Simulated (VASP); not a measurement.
# Te (P3_121) in VASP: further runs, part 2 of 2

VASP 6.6.1.

## Step 4: Single point, PBE

File INCAR:

```
SYSTEM = Te
PREC     = Accurate       ! precision mode
ENCUT    = 500            ! plane-wave cutoff, eV
EDIFF    = 1E-6           ! SCF threshold, eV
ISMEAR   = 1              ! smearing method
SIGMA    = 0.6            ! smearing width, eV
LREAL    = .FALSE.        ! projectors in reciprocal space
LASPH    = .TRUE.         ! aspherical terms in the spheres
NELM     = 120            ! most SCF steps
ALGO     = Normal         ! electronic algorithm
ISIF     = 2              ! what is computed and relaxed
LWAVE    = .FALSE.        ! write WAVECAR
LCHARG   = .FALSE.        ! write CHGCAR
GGA      = PE             ! functional
NBANDS   = 16             ! bands
GGA_COMPAT= .FALSE.
```

File KPOINTS:

```
Automatic mesh
0
G
  8 8 6
  0 0 0
```

File POSCAR:

```
Te
1.0
    4.5302708278      0.0000000000      0.0000000000
   -2.2651354139      3.9233296229      0.0000000000
    0.0000000000      0.0000000000      5.9374277250
Te
3
Direct
    0.2684005468      1.0000000000      0.3333333333
    0.0000000000      0.2684005468      0.6666666667
    0.7315994532      0.7315994532      0.0000000000
```

Potentials or basis: VASP PAW PBE potentials, release 64 (Te).

Run with:

```console
$ cat potpaw_PBE.64/Te/POTCAR > POTCAR
$ mpirun -np 1 vasp_std > vasp.out
```

OUTCAR:

```text
SYSTEM = Te
   PREC = Accurate
   ENCUT = 500
   EDIFF = 1E-6
   ISMEAR = 1
   LREAL = .FALSE.
   LASPH = .TRUE.
   NELM = 120
   ISIF = 2
   GGA = PE

 ion  position               nearest neighbor table
   1  0.268  0.000  0.333-   3 2.89   2 2.89   3 3.51   3 3.51   2 3.51   2 3.51
   2  0.000  0.268  0.667-   3 2.89   1 2.89   3 3.51   3 3.51   1 3.51   1 3.51
   3  0.732  0.732  0.000-   1 2.89   2 2.89   1 3.51   2 3.51   2 3.51   1 3.51

  LATTYP: Found a hexagonal cell.
 ALAT       =     4.5302708278
 C/A-ratio  =     1.3106120916

  Lattice vectors:

 A1 = (   4.5302708278,   0.0000000000,   0.0000000000)
 A2 = (  -2.2651354139,   3.9233296229,   0.0000000000)
 A3 = (   0.0000000000,   0.0000000000,   5.9374277250)

Analysis of symmetry for initial positions (statically):
=====================================================================
 Subroutine PRICEL returns:
 Original cell was already a primitive cell.

 Routine SETGRP: Setting up the symmetry group for a
 hexagonal supercell.

 Subroutine GETGRP returns: Found  6 space group operations
 (whereof  2 operations were pure point group operations)
 out of a pool of 24 trial point group operations.

The static configuration has the point symmetry C_2 .
 The point group associated with its full space group is D_3 .

Analysis of symmetry for dynamics (positions and initial velocities):
=====================================================================
 Subroutine PRICEL returns:
 Original cell was already a primitive cell.

 Routine SETGRP: Setting up the symmetry group for a
 hexagonal supercell.

 Subroutine GETGRP returns: Found  6 space group operations
 (whereof  2 operations were pure point group operations)
 out of a pool of 24 trial point group operations.

The dynamic configuration has the point symmetry C_2 .
 The point group associated with its full space group is D_3 .

 Subroutine INISYM returns: Found  6 space group operations
 (whereof  2 operations are pure point group operations),
 and found     1 'primitive' translations

----------------------------------------------------------------------------------------

                                     Primitive cell

  volume of cell :     105.5303

  direct lattice vectors                    reciprocal lattice vectors
     4.530270828  0.000000000  0.000000000     0.220737355  0.127442771  0.000000000
    -2.265135414  3.923329623  0.000000000     0.000000000  0.254885543  0.000000000
     0.000000000  0.000000000  5.937427725     0.000000000  0.000000000  0.168423103

  length of vectors
     4.530270828  4.530270828  5.937427725     0.254885543  0.254885543  0.168423103

  position of ions in fractional coordinates (direct lattice)
     0.268400547  0.000000000  0.333333333
     0.000000000  0.268400547  0.666666667
     0.731599453  0.731599453  0.000000000

  ion indices of the primitive-cell ions
   primitive index   ion index
                 1           1
                 2           2
                 3           3

----------------------------------------------------------------------------------------

 KPOINTS: Automatic mesh

Automatic generation of k-mesh.
 Grid dimensions read from file:
 generate k-points for:    8    8    6

 Generating k-lattice:

  Cartesian coordinates                     Fractional coordinates (reciprocal lattice)
     0.027592169  0.015930346  0.000000000     0.125000000  0.000000000  0.000000000
     0.000000000  0.031860693  0.000000000     0.000000000  0.125000000  0.000000000
     0.000000000  0.000000000  0.028070517     0.000000000  0.000000000  0.166666667

  Length of vectors
     0.031860693  0.031860693  0.028070517

  Shift w.r.t. Gamma in fractional coordinates (k-lattice)
     0.000000000  0.000000000  0.000000000

 Subroutine IBZKPT returns following result:
 ===========================================

 Found     50 irreducible k-points:

 Following reciprocal coordinates:
            Coordinates               Weight
  0.000000  0.000000  0.000000      1.000000
  0.125000 -0.000000  0.000000      6.000000
  0.250000 -0.000000  0.000000      6.000000
  0.375000 -0.000000  0.000000      6.000000
  0.500000 -0.000000  0.000000      3.000000
  0.125000  0.125000  0.000000      6.000000
[... 16 lines left out ...]
 -0.125000  0.500000  0.166667     12.000000
  0.250000  0.250000  0.166667     12.000000
 [... further k-points ...]
   k-points           NKPTS =     50   k-points in BZ     NKDIM =     50   number of bands    NBANDS=     16
   number of dos      NEDOS =    301   number of ions     NIONS =      3
   total plane-waves  NPLWV =  62208
   dimension x,y,z NGX =    36 NGY =   36 NGZ =   48
   dimension x,y,z NGXF=    72 NGYF=   72 NGZF=   96
   ions per type =               3
   NGX,Y,Z   is equivalent  to a cutoff of  13.21, 13.21, 13.44 a.u.
   NGXF,Y,Z  is equivalent  to a cutoff of  26.42, 26.42, 26.88 a.u.
 SYSTEM =  Te
   PREC   = accura    normal or accurate (medium, high low for compatibility)
   ISTART =      0    job   : 0-new  1-cont  2-samecut
   ICHARG =      2    charge: 1-file 2-atom 10-const
   ISPIN  =      1    spin polarized calculation?
   LNONCOLLINEAR =      F non collinear calculations
   LSORBIT =      F    spin-orbit coupling
   LASPH  =      T    aspherical Exc in radial PAW
   ENCUT  =  500.0 eV  36.75 Ry    6.06 a.u.   8.26  8.26 10.83*2*pi/ulx,y,z
   NELM   =    120;   NELMIN=  2; NELMDL= -5     # of ELM steps
   EDIFF  = 0.1E-05   stopping-criterion for ELM
   LREAL  =      F    real-space projection
   EDIFFG = 0.1E-04   stopping-criterion for IOM
   NSW    =      0    number of steps for IOM
   IBRION =     -1    ionic relax: 0-MD 1-quasi-New 2-CG
   NFREE  =      0    steps in history (QN), initial steepest desc. (CG)
   ISIF   =      2    stress and relaxation
   ISYM   =      2    0-nonsym 1-usesym 2-fastsym
   POTIM  = 0.5000    time-step for ionic-motion
   TEBEG  =    0.0;   TEEND  =   0.0 temperature during run
   PSTRESS=    0.0 pullay stress
   NELECT =      18.0000    total number of electrons
   NUPDOWN=      -1.0000    fix difference up-down
   EMIN   =  10.00;   EMAX   =-10.00  energy-range for DOS
   EFERMI =   0.00;   METHOD = LEGACY
   ISMEAR =     1;   SIGMA  =   0.60  broadening in eV -4-tet -1-fermi 0-gaus
   EFERMI_NEDOS =   21; number of points for ismear=-14 and -15
   IALGO  =     38    algorithm
   IMIX   =      4    mixing-type and parameters
     AMIX     =   0.40;   BMIX     =  1.00
     AMIX_MAG =   1.60;   BMIX_MAG =  1.00
  volume/ion in A,a.u.               =      35.18       237.38
  Fermi-wavevector in a.u.,A,eV,Ry     =   0.907904  1.715690 11.215140  0.824290
  Thomas-Fermi vector in A             =   2.031767
   LORBIT       =      0    0 simple, 1 ext, 2 COOP (PROOUT), +10 PAW based schemes
   GGA     = PE    functional components
   LHFCALC =     F    Hartree Fock is set to
   AEXX    =    0.0000 exact exchange contribution
   IVDW    =     0    specifies the selected vdW correction
   LEPSILON=     F    determine dielectric tensor
   LRPA    =     F    only Hartree local field effects (RPA)
 non-spin polarized calculation
 Methfessel and Paxton  Order N= 1 SIGMA  =   0.60
  energy-cutoff  :      500.00
  volume of cell :      105.53
 maximum number of plane-waves:      2696
 NGX is ok and might be reduce to    36

 number of electron      17.9999999 magnetization

 Free energy of the ion-electron system (eV)
  ---------------------------------------------------
  ext. energy  EPLUGINS =         0.00000000
  ---------------------------------------------------
  free energy    TOTEN  =        -9.39453410 eV

  energy without entropy =       -9.49634618  energy(sigma->0) =       -9.42847146

 E-fermi :   5.7677     XC(G=0):  -8.9104

 val. band max:        5.4980770094   @ k =   0.3750   0.2500   0.5000
 cond. band min:       5.9588192592   @ k =   0.0000   0.0000   0.5000
 fundamental gap:      0.4607422499
 Fermi energy:         5.7677042608

 k-point     1 :       0.0000    0.0000    0.0000
  band No.  band energies     occupation
      1      -7.8640      2.00000
      2      -4.6942      2.00000
      3      -4.6942      2.00000
      4       2.5076      2.00000
      5       2.7769      2.00000
      6       2.7769      2.00000
[... 433 lines left out ...]
      3      -4.5895      2.00000
      4       0.7047      2.00000
      5       1.3278      2.00000
      6       2.1967      2.00000
[... 8 lines left out ...]
     15      13.0524     -0.00000
     16      13.4673     -0.00000

 [... further k-points ...]

------------------------ aborting loop because EDIFF is reached ----------------------------------------

  FORCE on cell =-STRESS in cart. coord.  units (eV):
  Direction    XX          YY          ZZ          XY          YZ          ZX
  --------------------------------------------------------------------------------------
  -------------------------------------------------------------------------------------
  Total       -0.0864478     -0.0864478     -0.0721584      0.0000000      0.0000000     -0.0000000
  in kB       -1.3124630     -1.3124630     -1.0955189      0.0000000      0.0000000     -0.0000000
  external PRESSURE =      -1.2401483 kB  Pullay stress =       0.0000000 kB

 VOLUME and BASIS-vectors are now :
 -----------------------------------------------------------------------------
  energy-cutoff  :      500.00
  volume of cell :      105.53
      direct lattice vectors                 reciprocal lattice vectors
     4.530270828  0.000000000  0.000000000     0.220737355  0.127442771  0.000000000
    -2.265135414  3.923329623  0.000000000     0.000000000  0.254885543  0.000000000
     0.000000000  0.000000000  5.937427725     0.000000000  0.000000000  0.168423103

 POSITION                                       TOTAL-FORCE (eV/Angst)
 -----------------------------------------------------------------------------------
      1.21593      0.00000      1.97914        -0.020130      0.000000      0.000000
     -0.60796      1.05302      3.95829         0.010065     -0.017433     -0.000000
      1.65717      2.87031      0.00000         0.010065      0.017433      0.000000
 -----------------------------------------------------------------------------------
    total drift:                                0.000000     -0.000000      0.000000

  FREE ENERGIE OF THE ION-ELECTRON SYSTEM (eV)
  ---------------------------------------------------
  free  energy   TOTEN  =        -9.3945340986 eV

  energy  without entropy=       -9.4963461821  energy(sigma->0) =       -9.42847146
```

Wall time 47 s (1 thread of Intel Xeon (Emerald Rapids), shared host); peak memory 0.26 GiB.

What came out:

- Free energy: -9.3945 eV
- Pressure: -0.1 GPa
- Largest force: 0.020 eV/Å
- Band gap on the k mesh: 0.46 eV (least direct gap 0.57 eV)

Forces in eV/Å, atoms in the order of the input:
```
Te  -0.020  0.000  0.000
Te   0.010 -0.017  0.000
Te   0.010  0.017  0.000
```

Caveat: so wide a smearing shifts energies and pressures; spin-orbit coupling is left out, which moves the levels of the heavy elements.

## Step 5: Single point, PBE

File INCAR:

```
PREC     = Accurate       # precision mode
ENCUT    = 500            # plane-wave cutoff, eV
EDIFF    = 1E-6           # SCF threshold, eV
ISMEAR   = 1              # smearing method
SIGMA    = 0.1            # smearing width, eV
LREAL    = F              # projectors in reciprocal space
LASPH    = T              # aspherical terms in the spheres
NELM     = 120            # most SCF steps
ALGO     = Normal         # electronic algorithm
ISIF     = 2              # what is computed and relaxed
LWAVE    = F              # write WAVECAR
LCHARG   = F              # write CHGCAR
GGA      = PE             # functional
NBANDS   = 16             # bands
GGA_COMPAT= F
```

File KPOINTS:

```
regular mesh
0
Gamma
  8 8 6
```

POSCAR is that of step 4.

Run with:

```console
$ cat potpaw_PBE.64/Te/POTCAR > POTCAR
$ mpirun -np 1 vasp_std > vasp.out
```

Wall time 46 s (1 thread of Intel Xeon 8481C, shared host); peak memory 0.26 GiB.

The run converged. Its results:

```yaml
Free_energy: -9.4317 eV
Pressure: 0.0 GPa
Band_gap_on_the_k_mesh: 0.46 eV (least direct gap 0.58 eV)
```

Forces in eV/Å, atoms in the order of the input:
```
Te  -0.003  0.000  0.000
Te   0.001 -0.002  0.000
Te   0.001  0.002  0.000
```

Stress tensor (GPa, compression positive):
```
-0.07  0.00  0.00
 0.00 -0.07  0.00
 0.00  0.00  0.07
```

Levels at points of the mesh, in eV from the valence-band top:
| k point | band 7 | band 8 | band 9 | band 10 | band 11 | band 12 |
| --- | --- | --- | --- | --- | --- | --- |
| (0.00, 0.00, 0.00) | -1.62 | -1.62 | -0.80 | 1.00 | 1.00 | 1.53 |
| (0.50, 0.00, 0.00) | -3.31 | -0.98 | -0.78 | 0.87 | 0.93 | 3.10 |
| (0.00, 0.00, 0.50) | -1.26 | -1.02 | -1.02 | 0.46 | 0.46 | 0.50 |
| (0.50, 0.00, 0.50) | -2.33 | -1.99 | -0.13 | 0.83 | 1.95 | 2.48 |

Caveat: spin-orbit coupling is left out, which moves the levels of the heavy elements. A k mesh can miss the band edges.

## Step 6: Overview

| smearing | gap on the mesh (eV) | pressure (GPa) | largest force (eV/Å) |
| --- | --- | --- | --- |
| methfessel-paxton 0.01 eV | 0.46 | 0.0 | - |
| gaussian 1 eV | 0.47 | 0.6 | 0.28 |
| methfessel-paxton 0.6 eV | 0.46 | -0.1 | 0.02 |
| methfessel-paxton 0.1 eV | 0.46 | 0.0 | - |

Alike in all rows: task single point; level PBE; potentials or basis VASP PAW PBE potentials, release 64 (Te); no spin polarisation; cell as given; k mesh 8 × 8 × 6; cutoff (eV) 500.

Caveats: spin-orbit coupling is left out, which moves the levels of the heavy elements; so wide a smearing shifts energies and pressures (at least some runs).

Total energies depend on the potentials used, so only differences within one code and one set of settings carry meaning.
